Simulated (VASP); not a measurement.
A run of VASP 6.6.1 is set up as follows.

The input INCAR:

```
SYSTEM = K2Ti
PREC = Accurate
ENCUT = 600
EDIFF = 1E-6
ISMEAR = 0
SIGMA = 0.1
LREAL = .False.
LASPH = .True.
NELM = 100
ALGO = Fast
ISIF = 3
LWAVE = .False.
LCHARG = .False.
GGA = PE
IBRION = 2
NSW = 100
EDIFFG = -0.01
```

KPOINTS

```
regular mesh
0
Gamma
  8 8 8
  0 0 0
```

Contents of POSCAR:

```
K2Ti
1.0
    0.0000000000      4.8896223997      4.8896223997
    4.8896223997      0.0000000000      4.8896223997
    4.8896223997      4.8896223997      0.0000000000
K Ti
4 2
Direct
    0.1250000000      0.1250000000      0.1250000000
    0.6250000000      0.1250000000      0.1250000000
    0.1250000000      0.1250000000      0.6250000000
    0.1250000000      0.6250000000      0.1250000000
    0.5000000000      0.5000000000      0.5000000000
    0.7500000000      0.7500000000      0.7500000000
```

Potentials or basis: VASP PAW PBE potentials, release 64 (K_sv, Ti_sv).

Launch:

```sh
$ cat potpaw_PBE.64/K_sv/POTCAR potpaw_PBE.64/Ti_sv/POTCAR > POTCAR
$ mpirun -np 1 vasp_std > vasp.out
```

Task: What does it give for the space group after relaxing (to 0.1 Å)?

Result: Fd-3m (No. 227).

Task: Estimate the relaxed volume.

Result: 39.42 Å³/atom.

Task: What does it give for the relaxed cell?

Result: a = 6.941 Å, b = 6.941 Å, c = 6.941 Å, α = 60.00°, β = 60.00°, γ = 60.00°.

Final structure:
```
K Ti
1.0
     0.00000    4.90830    4.90830
     4.90830    0.00000    4.90830
     4.90830    4.90830    0.00000
K Ti
4 2
Cartesian
  1.2271 1.2271 1.2271
  1.2271 3.6812 3.6812
  3.6812 3.6812 1.2271
  3.6812 1.2271 3.6812
  4.9083 4.9083 4.9083
  7.3624 7.3624 7.3624
```

Timing: the PBE cell relaxation behind this (6 atoms in its input) took 50 min of wall time on one MPI rank of Intel Xeon 6975P-C (Granite Rapids). The host was shared with other jobs, which can slow a run.
